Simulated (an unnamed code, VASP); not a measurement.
**One calculation of Ga2SnTe4, two programs**

File POSCAR:

```
Ga2SnTe4
1.0
    0.0000000000      6.0495100000      0.0000000000
    6.0495100000      0.0000000000      0.0000000000
    3.0247550000      3.0247550000     -5.8628520000
Sn Ga Te
1 2 4
Direct
    0.0000000000      0.0000000000      0.0000000000
    0.7500000000      0.2500000000      0.5000000000
    0.5000000000      0.5000000000      0.0000000000
    0.3950000000      0.4050000000      0.7300000000
    0.5950000000      0.1250000000      0.2700000000
    0.8750000000      0.8650000000      0.7300000000
    0.1350000000      0.6050000000      0.2700000000
```

File INCAR.step1:

```
PREC = Accurate ; ENCUT = 520
ISMEAR = -1 ; SIGMA = 0.0513
LREAL = F ; LASPH = T
NELM = 60 ; NBANDS = 41
GGA = PE ; ALGO = Normal
EDIFF = 1E-4 ; LWAVE = T
LCHARG = F
```

INCAR.step2

```
PREC = Accurate ; ENCUT = 520
EDIFF = 1E-6 ; ISMEAR = -1
SIGMA = 0.0513 ; LREAL = F
LASPH = T ; NELM = 60
ALGO = Normal ; ISIF = 2
LWAVE = F ; LCHARG = T
METAGGA = R2SCAN ; LMIXTAU = T
LELF = T ; LVHAR = T
NBANDS = 41 ; ISTART = 1
```

Contents of KPOINTS:

```
regular mesh
0
Gamma
  6 6 6
```

Input for the unnamed code:

```yaml
crystal:
  lattice:
    - [0.0, 6.04951, 0.0]
    - [6.04951, 0.0, 0.0]
    - [3.024755, 3.024755, -5.862852]
  atoms:
    - { symbol: Sn, position: [0.0, 0.0, 0.0] }
    - { symbol: Ga, position: [0.75, 0.25, 0.5] }
    - { symbol: Ga, position: [0.5, 0.5, 0.0] }
    - { symbol: Te, position: [0.395, 0.405, 0.73] }
    - { symbol: Te, position: [0.595, 0.125, 0.27] }
    - { symbol: Te, position: [0.875, 0.865, 0.73] }
    - { symbol: Te, position: [0.135, 0.605, 0.27] }
  symmetry: { tolerance: 0.0003 }
kpoints:
  mp_grid: { grid: [6, 6, 6], shift: [0, 0, 0] }
  band_path:
    path:
      - [0.0, 0.0, 0.0]
      - [0.5, -0.5, 0.0]
      - [0.5, -0.5, 0.25]
      - [0.0, -0.5, 0.0]
      - [0.0, 0.0, 0.0]
      - [0.0, 0.0, 0.5]
      - [0.0, -0.36691395, 0.31654303]
      - [0.0, -0.63308605, -0.31654303]
      - [0.0, 0.0, 0.0]
      - [0.5, -0.5, 0.0]
      - [0.36691395, -0.63308605, -0.13308605]
    npoints: 6
magnetization:
  spin_polarized: false
scf:
  occupations: { method: fermi_dirac, width: 0.0513 }
  lower_state_search: "off"
  max_iter: 200
hamiltonian:
  pseudopotentials: { kind: paw }
  xc: r2scan
basis:
  ecutwfc: 500
  fft_grid_basis: typed
output:
  forces: true
  stress: true
  eigenvalues: true
  bader: true
  populations: true
  elf: true
  write_potential: true
  volumetric_format: npy
  dos:
    e_range: [-12, 8]
    de: 0.05
    projected: { site_lists: { Ga: [Ga], Sn: [Sn], Te: [Te] } }
checkpoint:
  read: saved_state
```

Alike in both runs: task single point; functional r2SCAN; k mesh 6 × 6 × 6; occupations fermi-dirac, width 0.0513 eV; no spin polarisation.

|  | VASP | unnamed code |
| --- | --- | --- |
| version | VASP 6.6.1 | unnamed code |
| potentials or method | VASP PAW PBE potentials, release 64 (Sn_d, Ga_d, Te) | PAW plane waves |
| plane-wave cutoff (eV) | 520 | 500 |
| valence electrons in the cell | 64 | 104 |

|  | VASP | unnamed code | unnamed code less VASP |
| --- | --- | --- | --- |
| pressure (GPa) | 8.9 | 8.8 | -0.06 |
| traceless stress, the component that is largest in VASP (GPa) | -1.05 | -1.04 | +0.006 |
| rms of the force components (eV/Å) | 0.639 | 0.639 | +0.0001 |

VASP's potentials were made for PBE, not for r2SCAN. Atom by atom the forces differ by 0.004 eV/Å (rms over components). With one functional, cell and mesh, what is left measures potentials, basis and numerics. VASP's potentials hold 64 valence electrons a cell and the unnamed code's 104, so a difference there can come from the potentials and not from the codes.

Neither program's run includes spin-orbit coupling.
